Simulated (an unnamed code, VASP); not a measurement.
**Two plane-wave programs on NaH**

```xyz
2
Lattice="0.0000 2.5969 2.5969 2.5969 0.0000 2.5969 2.5969 2.5969 0.0000" Properties=species:S:1:pos:R:3 pbc="T T T"
Na    0.0000    0.0000    0.0000
H     1.2985    1.2985    1.2985
```

Alike in both runs: task single point; functional r2SCAN; k mesh 5 × 5 × 5; no spin polarisation.

|  | VASP | unnamed code |
| --- | --- | --- |
| version | VASP 6.6.1 | unnamed code |
| potentials or method | VASP PAW PBE potentials, release 64 (Na_pv, H) | plane waves |
| plane-wave cutoff (eV) | 550 | 500 |
| occupations | gaussian, width 0.01 eV | fixed |
| valence electrons in the cell | 8 | 10 |

```csv
,VASP,unnamed code,unnamed code less VASP
gap on the k mesh at the Fermi level (eV),4.61,4.62,+0.006
pressure (GPa),-0.1,0.0,+0.14
```

VASP's potentials were made for PBE, not for r2SCAN. VASP's potentials hold 8 valence electrons a cell and the unnamed code's 10, so a difference there can come from the potentials and not from the codes.

Time and hardware:

- unnamed code: 1 s of wall time on 4 threads of an Arm Neoverse N1, started by `dft run input.yaml --threads 4 --pin off --max-ram 3686MiB --backend cpu --events-out ev --progress --plain --runs-dir out`.

Each run was timed once on a shared host, so it is rough. A run may also have computed things that aren't shown. The unnamed code was a development build.
